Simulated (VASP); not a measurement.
**HRh12: single point with PBE**

The system is HRh12, a slab with vacuum.

```xyz
13
Lattice="5.4166 0.0000 0.0000 0.0000 5.4166 0.0000 0.0000 0.0000 19.1737" Properties=species:S:1:pos:R:3 pbc="T T T"
Rh    1.3541    1.3541    4.0000
Rh    1.3541    4.0624    4.0000
Rh    4.0624    1.3541    4.0000
Rh    4.0624    4.0624    4.0000
Rh    0.0000    0.0000    5.8384
Rh    0.0000    2.7083    5.8384
Rh    2.7083    0.0000    5.8384
Rh    2.7083    2.7083    5.8384
Rh    1.3541    1.3541    7.6737
Rh    1.3541    4.0624    7.6737
Rh    4.0624    1.3541    7.6737
Rh    4.0624    4.0624    7.6737
H     1.3541    1.3541    9.2578
```

```yaml
Program: VASP 6.6.1
Task: single point
Functional: PBE
Potentials_or_basis: VASP PAW PBE potentials, release 64 (Rh_pv, H)
Cutoff: 520 eV
k_mesh: 5 × 5 × 1
Occupations: gaussian, width 0.1 eV
Spin: no spin polarisation
```

```
Largest force          : 0.131 eV/Å
Band gap on the k mesh : zero (an odd number of electrons rules out a gap without spin polarisation)
```

Forces on the atoms (eV/Å):
```
Rh   0.000  0.000 -0.001
Rh   0.000  0.000 -0.001
Rh   0.000  0.000 -0.001
Rh   0.000  0.000 -0.131
Rh   0.016  0.016  0.000
Rh   0.016 -0.016  0.000
Rh  -0.016  0.016  0.000
Rh  -0.016 -0.016  0.000
Rh   0.000  0.000 -0.022
Rh   0.000  0.000  0.128
Rh   0.000  0.000  0.128
Rh   0.000  0.000 -0.130
H    0.000  0.000  0.031
```

Levels at points of the mesh, in eV from the Fermi level:
| k point | band 85 | band 86 | band 87 | band 88 | band 89 | band 90 | band 91 | band 92 | band 93 | band 94 |
| --- | --- | --- | --- | --- | --- | --- | --- | --- | --- | --- |
| (0.00, 0.00, 0.00) | 0.08 | 0.15 | 0.23 | 0.24 | 0.35 | 0.36 | 0.37 | 0.56 | 0.56 | 0.67 |

It took 14 min on 1 thread of Intel(R) Xeon(R) Platinum 8259CL CPU @ 2.50GHz (Skylake/Cascade Lake), with other jobs on the host, peak memory 0.62 GiB.
